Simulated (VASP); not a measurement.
HfO2, 24 atoms in the cell. The typed cell holds 24 atoms: a = 6.783 Å, b = 7.335 Å, c = 7.335 Å, α = 90.57°, β = 116.24°, γ = 116.24°. 

- Program: VASP 6.6.1
- Task: single point
- Functional: PBE
- Potentials or basis: VASP PAW PBE potentials, release 64 (Hf_pv, O)
- Cutoff: 600 eV
- k mesh: 2 × 2 × 2, shifted
- Occupations: gaussian, width 0.02 eV
- Spin: no spin polarisation
- Dipole correction: no
- Further INCAR settings: ALGO = Normal; EDIFF = 1e-06; NBANDS = 106

Potentials or basis: VASP PAW PBE potentials, release 64 (Hf_pv, O).

Command:

```console
$ cat potpaw_PBE.64/Hf_pv/POTCAR potpaw_PBE.64/O/POTCAR > POTCAR
$ mpirun -np 1 vasp_std > vasp.out
```

Hardware: 1 thread of Oxide Virtual Turin-like Processor (shared host).

Estimate the wall time of this run.

Wall time 2.9 min on 1 thread of Oxide Virtual Turin-like Processor, with other jobs on the host, peak memory 0.46 GiB. Counts: scf iterations 16, k points 4.
